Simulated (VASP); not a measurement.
# MnSb (P6_3/mmc) in VASP: notebook

Runs on MnSb. Level: PBE. Tasks: single point.

Everything below comes from runs of VASP 6.6.1. Logs are shortened: lines on timing, memory, paths and dates and some standing lists are left out, and cuts for length are marked.

## (1) The cell of the first run

It takes space group P6_3/mmc (No. 194, hexagonal). The conventional cell has a = 4.099 Å, b = 4.099 Å, c = 5.594 Å, α = 90.00°, β = 90.00°, γ = 120.00°. Mn (site symmetry -3m) has 6 Sb at 2.75 Å and 2 Mn at 2.80 Å within 3.6 Å. Sb (site symmetry -6m2) has 6 Mn at 2.75 Å and 6 Sb at 3.66 Å within 3.7 Å.

## (2) Single point, PBE

The input, INCAR:

```
SYSTEM = MnSb
ALGO     = Normal         ! electronic algorithm
EDIFF    = 1E-6           ! SCF threshold, eV
ENCUT    = 520            ! plane-wave cutoff, eV
GGA      = PE             ! functional
ISIF     = 2              ! what is computed and relaxed
ISMEAR   = 0              ! smearing method
LASPH    = .True.         ! aspherical terms in the spheres
LCHARG   = .True.         ! write CHGCAR
LELF     = .True.         ! ELF
LREAL    = .False.        ! projectors in reciprocal space
LVHAR    = .True.       
LWAVE    = .False.        ! write WAVECAR
NBANDS   = 26             ! bands
NELM     = 100            ! most SCF steps
PREC     = Accurate       ! precision mode
SIGMA    = 0.05           ! smearing width, eV
```

The input, KPOINTS:

```
k-points
0
Gamma
  10 10 6
  0 0 0
```

The input, POSCAR:

```
MnSb
1.0
    4.0985077301      0.0000000000      0.0000000000
   -2.0492538651      3.5494118119      0.0000000000
    0.0000000000      0.0000000000      5.5935366968
Mn Sb
2 2
Direct
    0.0000000000      0.0000000000      0.0000000000
    0.0000000000      0.0000000000      0.5000000000
    0.3333333333      0.6666666667      0.2500000000
    0.6666666667      0.3333333333      0.7500000000
```

Potentials or basis: VASP PAW PBE potentials, release 64 (Mn_pv, Sb).

Started as:

```console
> cat potpaw_PBE.64/Mn_pv/POTCAR potpaw_PBE.64/Sb/POTCAR > POTCAR
> mpirun -np 1 vasp_std > vasp.out
```

OUTCAR:

```text
SYSTEM = MnSb
   EDIFF = 1E-6
   ENCUT = 520
   GGA = PE
   ISIF = 2
   ISMEAR = 0
   LASPH = .True.
   LREAL = .False.
   NELM = 100
   PREC = Accurate

 ion  position               nearest neighbor table
   1  0.000  0.000  0.000-   3 2.75   4 2.75   4 2.75   3 2.75   4 2.75   3 2.75   2 2.80   2 2.80

   2  0.000  0.000  0.500-   3 2.75   4 2.75   4 2.75   3 2.75   4 2.75   3 2.75   1 2.80   1 2.80

   3  0.333  0.667  0.250-   1 2.75   2 2.75   1 2.75   2 2.75   1 2.75   2 2.75   4 3.66   4 3.66
                             4 3.66   4 3.66   4 3.66   4 3.66
   4  0.667  0.333  0.750-   1 2.75   2 2.75   1 2.75   2 2.75   1 2.75   2 2.75   3 3.66   3 3.66
                             3 3.66   3 3.66   3 3.66   3 3.66

  LATTYP: Found a hexagonal cell.
 ALAT       =     4.0985077301
 C/A-ratio  =     1.3647739775

  Lattice vectors:

 A1 = (   4.0985077301,   0.0000000000,   0.0000000000)
 A2 = (  -2.0492538651,   3.5494118119,   0.0000000000)
 A3 = (   0.0000000000,   0.0000000000,   5.5935366968)

Analysis of symmetry for initial positions (statically):
=====================================================================
 Subroutine PRICEL returns:
 Original cell was already a primitive cell.

 Routine SETGRP: Setting up the symmetry group for a
 hexagonal supercell.

 Subroutine GETGRP returns: Found 24 space group operations
 (whereof 12 operations were pure point group operations)
 out of a pool of 24 trial point group operations.

The static configuration has the point symmetry D_3d.
 The point group associated with its full space group is D_6h.

Analysis of symmetry for dynamics (positions and initial velocities):
=====================================================================
 Subroutine PRICEL returns:
 Original cell was already a primitive cell.

 Routine SETGRP: Setting up the symmetry group for a
 hexagonal supercell.

 Subroutine GETGRP returns: Found 24 space group operations
 (whereof 12 operations were pure point group operations)
 out of a pool of 24 trial point group operations.

The dynamic configuration has the point symmetry D_3d.
 The point group associated with its full space group is D_6h.

 Subroutine INISYM returns: Found 24 space group operations
 (whereof 12 operations are pure point group operations),
 and found     1 'primitive' translations

----------------------------------------------------------------------------------------

                                     Primitive cell

  volume of cell :      81.3708

  direct lattice vectors                    reciprocal lattice vectors
     4.098507730  0.000000000  0.000000000     0.243991244  0.140868410  0.000000000
    -2.049253865  3.549411812  0.000000000     0.000000000  0.281736821  0.000000000
     0.000000000  0.000000000  5.593536697     0.000000000  0.000000000  0.178777767

  length of vectors
     4.098507730  4.098507730  5.593536697     0.281736821  0.281736821  0.178777767

  position of ions in fractional coordinates (direct lattice)
     0.000000000  0.000000000  0.000000000
     0.000000000  0.000000000  0.500000000
     0.333333333  0.666666667  0.250000000
     0.666666667  0.333333333  0.750000000

  ion indices of the primitive-cell ions
   primitive index   ion index
                 1           1
                 2           2
                 3           3
                 4           4

----------------------------------------------------------------------------------------

 KPOINTS: k-points

Automatic generation of k-mesh.
 Grid dimensions read from file:
 generate k-points for:   10   10    6

 Generating k-lattice:

  Cartesian coordinates                     Fractional coordinates (reciprocal lattice)
     0.024399124  0.014086841  0.000000000     0.100000000 -0.000000000  0.000000000
     0.000000000  0.028173682  0.000000000     0.000000000  0.100000000  0.000000000
     0.000000000  0.000000000  0.029796294     0.000000000  0.000000000  0.166666667

  Length of vectors
     0.028173682  0.028173682  0.029796294

  Shift w.r.t. Gamma in fractional coordinates (k-lattice)
     0.000000000  0.000000000  0.000000000

 Subroutine IBZKPT returns following result:
 ===========================================

 Found     56 irreducible k-points:

 Following reciprocal coordinates:
            Coordinates               Weight
  0.000000  0.000000  0.000000      1.000000
  0.100000  0.000000  0.000000      6.000000
  0.200000  0.000000  0.000000      6.000000
  0.300000  0.000000  0.000000      6.000000
  0.400000  0.000000  0.000000      6.000000
  0.500000  0.000000  0.000000      3.000000
[... 16 lines left out ...]
  0.300000  0.100000  0.166667     24.000000
  0.400000  0.100000  0.166667     24.000000
 [... further k-points ...]
   k-points           NKPTS =     56   k-points in BZ     NKDIM =     56   number of bands    NBANDS=     26
   number of dos      NEDOS =    301   number of ions     NIONS =      4
   total plane-waves  NPLWV =  37800
   dimension x,y,z NGX =    30 NGY =   30 NGZ =   42
   dimension x,y,z NGXF=    60 NGYF=   60 NGZF=   84
   ions per type =               2   2
   NGX,Y,Z   is equivalent  to a cutoff of  12.17, 12.17, 12.48 a.u.
   NGXF,Y,Z  is equivalent  to a cutoff of  24.34, 24.34, 24.97 a.u.
 SYSTEM =  MnSb
   PREC   = accura    normal or accurate (medium, high low for compatibility)
   ISTART =      0    job   : 0-new  1-cont  2-samecut
   ICHARG =      2    charge: 1-file 2-atom 10-const
   ISPIN  =      1    spin polarized calculation?
   LNONCOLLINEAR =      F non collinear calculations
   LSORBIT =      F    spin-orbit coupling
   LASPH  =      T    aspherical Exc in radial PAW
   ENCUT  =  520.0 eV  38.22 Ry    6.18 a.u.   7.62  7.62 10.40*2*pi/ulx,y,z
   NELM   =    100;   NELMIN=  2; NELMDL= -5     # of ELM steps
   EDIFF  = 0.1E-05   stopping-criterion for ELM
   LREAL  =      F    real-space projection
   EDIFFG = 0.1E-04   stopping-criterion for IOM
   NSW    =      0    number of steps for IOM
   IBRION =     -1    ionic relax: 0-MD 1-quasi-New 2-CG
   NFREE  =      0    steps in history (QN), initial steepest desc. (CG)
   ISIF   =      2    stress and relaxation
   ISYM   =      2    0-nonsym 1-usesym 2-fastsym
   POTIM  = 0.5000    time-step for ionic-motion
   TEBEG  =    0.0;   TEEND  =   0.0 temperature during run
   PSTRESS=    0.0 pullay stress
   NELECT =      36.0000    total number of electrons
   NUPDOWN=      -1.0000    fix difference up-down
   EMIN   =  10.00;   EMAX   =-10.00  energy-range for DOS
   EFERMI =   0.00;   METHOD = LEGACY
   ISMEAR =     0;   SIGMA  =   0.05  broadening in eV -4-tet -1-fermi 0-gaus
   EFERMI_NEDOS =   21; number of points for ismear=-14 and -15
   IALGO  =     38    algorithm
   IMIX   =      4    mixing-type and parameters
     AMIX     =   0.40;   BMIX     =  1.00
     AMIX_MAG =   1.60;   BMIX_MAG =  1.00
  volume/ion in A,a.u.               =      20.34       137.28
  Fermi-wavevector in a.u.,A,eV,Ry     =   1.247439  2.357319 21.172094  1.556105
  Thomas-Fermi vector in A             =   2.381571
   LORBIT       =      0    0 simple, 1 ext, 2 COOP (PROOUT), +10 PAW based schemes
   GGA     = PE    functional components
   LHFCALC =     F    Hartree Fock is set to
   AEXX    =    0.0000 exact exchange contribution
   IVDW    =     0    specifies the selected vdW correction
   LEPSILON=     F    determine dielectric tensor
   LRPA    =     F    only Hartree local field effects (RPA)
 non-spin polarized calculation
 Gauss-broadening in eV      SIGMA  =   0.05
  energy-cutoff  :      520.00
  volume of cell :       81.37
 maximum number of plane-waves:      2223
   NGX = 15   NGY = 15   NGZ = 21

 number of electron      36.0000039 magnetization

 Free energy of the ion-electron system (eV)
  ---------------------------------------------------
  ext. energy  EPLUGINS =         0.00000000
  ---------------------------------------------------
  free energy    TOTEN  =       -24.79400777 eV

  energy without entropy =      -24.77874364  energy(sigma->0) =      -24.78637571

 E-fermi :   7.8009     XC(G=0): -10.9205

 val. band max:        7.7959330926   @ k =   0.3000   0.2000   0.3333
 cond. band min:       7.8029213021   @ k =   0.1000   0.1000   0.0000
 fundamental gap:      0.0069882095
 Fermi energy:         7.8009390425

 k-point     1 :       0.0000    0.0000    0.0000
  band No.  band energies     occupation
      1     -40.0310      2.00000
      2     -39.9105      2.00000
      3     -39.7028      2.00000
      4     -39.7028      2.00000
      5     -39.6906      2.00000
      6     -39.6906      2.00000
[... 18 lines left out ...]
     25      11.4241      0.00000
     26      13.5604      0.00000

 k-point     2 :       0.1000    0.0000    0.0000
  band No.  band energies     occupation
      1     -40.0309      2.00000
      2     -39.9104      2.00000
      3     -39.7031      2.00000
      4     -39.7029      2.00000
      5     -39.6908      2.00000
      6     -39.6907      2.00000
[... 18 lines left out ...]
     25      12.3589      0.00000
     26      13.9057      0.00000

 k-point     3 :       0.2000    0.0000    0.0000
  band No.  band energies     occupation
      1     -40.0308      2.00000
      2     -39.9104      2.00000
      3     -39.7038      2.00000
      4     -39.7031      2.00000
      5     -39.6913      2.00000
      6     -39.6907      2.00000
[... 18 lines left out ...]
     25      12.6037      0.00000
     26      14.2172      0.00000

 k-point     4 :       0.3000    0.0000    0.0000
  band No.  band energies     occupation
      1     -40.0305      2.00000
      2     -39.9103      2.00000
      3     -39.7046      2.00000
      4     -39.7033      2.00000
      5     -39.6919      2.00000
      6     -39.6908      2.00000
[... 18 lines left out ...]
     25      12.4379      0.00000
     26      13.8087      0.00000

 k-point     5 :       0.4000    0.0000    0.0000
  band No.  band energies     occupation
      1     -40.0304      2.00000
      2     -39.9102      2.00000
      3     -39.7053      2.00000
      4     -39.7035      2.00000
      5     -39.6924      2.00000
      6     -39.6909      2.00000
[... 18 lines left out ...]
     25      12.3983      0.00000
     26      13.2363      0.00000

 k-point     6 :       0.5000    0.0000    0.0000
  band No.  band energies     occupation
      1     -40.0303      2.00000
      2     -39.9102      2.00000
      3     -39.7055      2.00000
      4     -39.7036      2.00000
      5     -39.6926      2.00000
      6     -39.6909      2.00000
[... 427 lines left out ...]
 k-point    21 :       0.1000    0.1000    0.1667
  band No.  band energies     occupation
      1     -40.0228      2.00000
      2     -39.9185      2.00000
      3     -39.7027      2.00000
      4     -39.7022      2.00000
      5     -39.6920      2.00000
      6     -39.6915      2.00000
[... 18 lines left out ...]
     25      13.1337      0.00000
     26      13.7248      0.00000

 k-point    22 :       0.2000    0.1000    0.1667
  band No.  band energies     occupation
      1     -40.0226      2.00000
      2     -39.9184      2.00000
      3     -39.7034      2.00000
      4     -39.7025      2.00000
      5     -39.6925      2.00000
      6     -39.6917      2.00000
[... 18 lines left out ...]
     25      13.0612      0.00000
     26      13.5787      0.00000

 k-point    23 :       0.3000    0.1000    0.1667
  band No.  band energies     occupation
      1     -40.0224      2.00000
      2     -39.9183      2.00000
      3     -39.7041      2.00000
      4     -39.7027      2.00000
      5     -39.6930      2.00000
      6     -39.6918      2.00000
[... 18 lines left out ...]
     25      12.9443      0.00000
     26      13.2839      0.00000

 k-point    24 :       0.4000    0.1000    0.1667
  band No.  band energies     occupation
      1     -40.0223      2.00000
      2     -39.9183      2.00000
      3     -39.7045      2.00000
      4     -39.7029      2.00000
      5     -39.6933      2.00000
      6     -39.6919      2.00000
[... 18 lines left out ...]
     25      12.8869      0.00000
     26      13.2594      0.00000

 [... further k-points ...]

------------------------ aborting loop because EDIFF is reached ----------------------------------------

  FORCE on cell =-STRESS in cart. coord.  units (eV):
  Direction    XX          YY          ZZ          XY          YZ          ZX
  --------------------------------------------------------------------------------------
  -------------------------------------------------------------------------------------
  Total       -5.2386391     -5.2386391     -9.8563547      0.0000000      0.0000000      0.0000000
  in kB     -103.1479068   -103.1479068   -194.0699379      0.0000000      0.0000000      0.0000000
  external PRESSURE =    -133.4552505 kB  Pullay stress =       0.0000000 kB

 VOLUME and BASIS-vectors are now :
 -----------------------------------------------------------------------------
  energy-cutoff  :      520.00
  volume of cell :       81.37
      direct lattice vectors                 reciprocal lattice vectors
     4.098507730  0.000000000  0.000000000     0.243991244  0.140868410  0.000000000
    -2.049253865  3.549411812  0.000000000     0.000000000  0.281736821  0.000000000
     0.000000000  0.000000000  5.593536697     0.000000000  0.000000000  0.178777767

 POSITION                                       TOTAL-FORCE (eV/Angst)
 -----------------------------------------------------------------------------------
      0.00000      0.00000      0.00000         0.000000      0.000000     -0.000000
      0.00000      0.00000      2.79677         0.000000      0.000000     -0.000000
     -0.00000      2.36627      1.39838         0.000000     -0.000000      0.000000
      2.04925      1.18314      4.19515        -0.000000      0.000000      0.000000
 -----------------------------------------------------------------------------------
    total drift:                                0.000000     -0.000000      0.000000

  FREE ENERGIE OF THE ION-ELECTRON SYSTEM (eV)
  ---------------------------------------------------
  free  energy   TOTEN  =       -24.7940077748 eV

  energy  without entropy=      -24.7787436370  energy(sigma->0) =      -24.78637571
```

Run time: 42 s. Hardware: 1 thread of AMD EPYC 9R45 (Zen 5), shared host; peak memory 0.22 GiB.

What came out:

* Free energy: -24.7940 eV
* Pressure: -13.3 GPa
* Band gap on the k mesh: zero (bands 18 and 19 overlap by 0.40 eV)

Stress tensor (GPa, compression positive):
```
-10.31   0.00   0.00
  0.00 -10.31   0.00
  0.00   0.00 -19.41
```

Levels at points of the mesh, in eV from the Fermi level:
```csv
k point,band 16,band 17,band 18,band 19,band 20,band 21
"(0.00, 0.00, 0.00)",-0.48,0.25,0.25,0.98,0.98,1.51
"(0.50, 0.00, 0.00)",-0.51,-0.33,-0.09,0.01,0.17,0.28
"(0.00, 0.00, 0.50)",-0.55,-0.55,-0.55,0.52,0.52,2.88
"(0.50, 0.00, 0.50)",-0.57,-0.20,-0.20,-0.15,-0.15,1.35
```

Caveat: the cell stands under tension; spin-orbit coupling is left out, which moves the levels of the heavy elements; the run has no spin polarisation.

## (3) Single point, PBE, collinear spin, ferromagnetic start (19.22 Å³/atom)

This run uses another cell than the first one, of 19.22 Å³/atom.

The input, INCAR:

```
SYSTEM = MnSb
ALGO     = Normal         ! electronic algorithm
EDIFF    = 1E-6           ! SCF threshold, eV
ENCUT    = 520            ! plane-wave cutoff, eV
GGA      = PE             ! functional
ISIF     = 2              ! what is computed and relaxed
ISMEAR   = 0              ! smearing method
ISPIN    = 2              ! spin polarisation
LASPH    = .TRUE.         ! aspherical terms in the spheres
LCHARG   = .FALSE.        ! write CHGCAR
LMAXMIX  = 4              ! l up to which the mixer works
LORBIT   = 11             ! projections on sites
LREAL    = .FALSE.        ! projectors in reciprocal space
LWAVE    = .FALSE.        ! write WAVECAR
MAGMOM   = 3.43 3.43 0 0  ! initial moments
NBANDS   = 30             ! bands
NELM     = 150            ! most SCF steps
PREC     = Accurate       ! precision mode
SIGMA    = 0.05           ! smearing width, eV
```

The input, KPOINTS:

```
k-points
0
G
  10 10 6
  0 0 0
```

The input, POSCAR:

```
MnSb
1.0
    4.0183923218      0.0000000000      0.0000000000
   -2.0091961609      3.4800298331      0.0000000000
    0.0000000000      0.0000000000      5.4987648342
Mn Sb
2 2
Direct
    0.0000000000      0.0000000000      0.0000000000
    0.0000000000      0.0000000000      0.5000000000
    0.3333333333      0.6666666667      0.2500000000
    0.6666666667      0.3333333333      0.7500000000
```

Potentials or basis: VASP PAW PBE potentials, release 64 (Mn_pv, Sb).

Started as:

```console
> cat potpaw_PBE.64/Mn_pv/POTCAR potpaw_PBE.64/Sb/POTCAR > POTCAR
> mpirun -np 1 vasp_std > vasp.out
```

OUTCAR:

```text
SYSTEM = MnSb
   EDIFF = 1E-6
   ENCUT = 520
   GGA = PE
   ISIF = 2
   ISMEAR = 0
   ISPIN = 2
   LASPH = .TRUE.
   LORBIT = 11
   LREAL = .FALSE.
   NELM = 150
   PREC = Accurate

 ion  position               nearest neighbor table
   1  0.000  0.000  0.000-   3 2.70   4 2.70   4 2.70   3 2.70   4 2.70   3 2.70   2 2.75   2 2.75

   2  0.000  0.000  0.500-   3 2.70   4 2.70   4 2.70   3 2.70   4 2.70   3 2.70   1 2.75   1 2.75

   3  0.333  0.667  0.250-   1 2.70   2 2.70   1 2.70   2 2.70   1 2.70   2 2.70   4 3.60   4 3.60
                             4 3.60   4 3.60   4 3.60   4 3.60
   4  0.667  0.333  0.750-   1 2.70   2 2.70   1 2.70   2 2.70   1 2.70   2 2.70   3 3.60   3 3.60
                             3 3.60   3 3.60   3 3.60   3 3.60

[... 1822 lines left out ...]
     0.000000000  0.000000000  5.498764834     0.000000000  0.000000000  0.181859023

 POSITION                                       TOTAL-FORCE (eV/Angst)
 -----------------------------------------------------------------------------------
      0.00000      0.00000      0.00000         0.000000      0.000000      0.000000
      0.00000      0.00000      2.74938         0.000000      0.000000      0.000000
     -0.00000      2.32002      1.37469        -0.000000      0.000000      0.000000
      2.00920      1.16001      4.12407         0.000000     -0.000000      0.000000
 -----------------------------------------------------------------------------------
    total drift:                                0.000000     -0.000000      0.000000

  FREE ENERGIE OF THE ION-ELECTRON SYSTEM (eV)
  ---------------------------------------------------
  free  energy   TOTEN  =       -26.3242298101 eV

  energy  without entropy=      -26.3209927529  energy(sigma->0) =      -26.32261128

 total charge

# of ion       s       p       d       tot
------------------------------------------
    1        0.295   6.254   5.114  11.663
    2        0.295   6.254   5.114  11.663
    3        1.126   1.313   0.058   2.497
    4        1.126   1.313   0.058   2.497
--------------------------------------------------
tot          2.842  15.134  10.343  28.319

 magnetization (x)

# of ion       s       p       d       tot
------------------------------------------
    1        0.032   0.029   3.002   3.064
    2        0.032   0.029   3.002   3.064
    3        0.001  -0.120   0.007  -0.113
    4        0.001  -0.120   0.007  -0.113
--------------------------------------------------
tot          0.065  -0.182   6.018   5.901
```

It took 99 s on 1 thread of AMD EPYC 9R45 (Zen 5), shared host; peak memory 0.31 GiB.

Results:

| Item | Value |
| --- | --- |
| Free energy | -26.3242 eV |
| Pressure | 4.0 GPa |
| Net moment | 6.07 μB per cell |
| Site moments | Mn +3.06; Sb -0.11 μB |
| Valence electrons inside the program's atomic spheres | Mn 11.66; Sb 2.50 |

Stress tensor (GPa, compression positive):
```
3.97 0.00 0.00
0.00 3.97 0.00
0.00 0.00 4.12
```

Caveat: the cell stands under pressure; spin-orbit coupling is left out, which moves the levels of the heavy elements; only a ferromagnetic start was run, and an antiferromagnetic order may lie lower in energy.

(Part 1 of 2 ends here.)
